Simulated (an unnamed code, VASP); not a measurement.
**Two plane-wave programs on AlNi2**

File INCAR:

```
  ALGO = Normal
  EDIFF = 1E-6
  ENCUT = 600
  GGA = PE
  GGA_COMPAT = F
  ISIF = 2
  ISMEAR = 0
  LASPH = T
  LCHARG = F
  LREAL = F
  LWAVE = F
  NBANDS = 32
  NELM = 120
  PREC = Accurate
  SIGMA = 0.15
```

KPOINTS

```
k-points
0
Gamma
  12 12 10
```

POSCAR

```
AlNi2
1.0
    3.9748989536      0.0000000000      0.0000000000
   -1.9874494768      3.4423634713      0.0000000000
    0.0000000000      0.0000000000      4.9060444288
Al Ni
2 4
Direct
    0.3333333333      0.6666666667      0.1706958177
    0.6666666667      0.3333333333      0.8293041823
    0.3333333333      0.6666666667      0.6569627369
    0.6666666667      0.3333333333      0.3430372631
    0.0000000000      0.0000000000      0.5000000000
    0.0000000000      0.0000000000      0.0000000000
```

Input for the unnamed code:

```yaml
crystal:
  lattice:
    - [3.9748989536, 0.0, 0.0]
    - [-1.9874494768, 3.4423634713, 0.0]
    - [0.0, 0.0, 4.9060444288]
  atoms:
    - { symbol: Al, position: [0.3333333333, 0.6666666667, 0.1706958177] }
    - { symbol: Al, position: [0.6666666667, 0.3333333333, 0.8293041823] }
    - { symbol: Ni, position: [0.3333333333, 0.6666666667, 0.6569627369] }
    - { symbol: Ni, position: [0.6666666667, 0.3333333333, 0.3430372631] }
    - { symbol: Ni, position: [0.0, 0.0, 0.5] }
    - { symbol: Ni, position: [0.0, 0.0, 0.0] }
kpoints:
  mp_grid: { grid: [12, 12, 10] }
hamiltonian:
  xc: pbe
  pseudopotentials: { kind: nc, accuracy: standard }
scf:
  occupations: { method: gaussian, width: 0.15 }
output:
  forces: true
  eigenvalues: true
  stress: true
```

Alike in both runs: task single point; functional PBE; k mesh 12 × 12 × 10; occupations gaussian, width 0.15 eV; no spin polarisation.

|  | VASP | unnamed code |
| --- | --- | --- |
| version | VASP 6.6.1 | unnamed code |
| potentials or method | VASP PAW PBE potentials, release 64 (Al, Ni) | scalar-relativistic, plane waves |
| plane-wave cutoff (eV) | 600 | 1333 |
| valence electrons in the cell | 46 | 78 |

```csv
,VASP,unnamed code,unnamed code less VASP
gap on the k mesh at the Fermi level (eV),none,none,-
pressure (GPa),7.4,7.3,-0.04
"traceless stress, the component that is largest in VASP (GPa)",-0.65,-0.67,-0.023
rms of the force components (eV/Å),0.262,0.264,+0.0024
```

Atom by atom the forces differ by 0.006 eV/Å (rms over components). A gap of «none» marks a metal or a gap that the smearing closes. VASP's potentials hold 46 valence electrons a cell and the unnamed code's 78, so a difference there can come from the potentials and not from the codes.

Run times:

|  | unnamed code | VASP |
| --- | --- | --- |
| wall time | 129 s | not given |
| run on | 2 threads | 1 core |
| processor | Intel Xeon at 2.5 GHz (Skylake/Cascade Lake) | virtual AMD Turin |
| launch command | `dft run input.yaml --threads 2 --pin off --max-ram 5120MiB --backend cpu --events-out ev --progress --plain --runs-dir out` | `mpirun -np 1 vasp_std > vasp.out` |

Each time is that of a single run on a host shared with other jobs, which can slow it. A run may also have computed things that aren't shown. The unnamed code was a development build. These times show the scale of the cost.
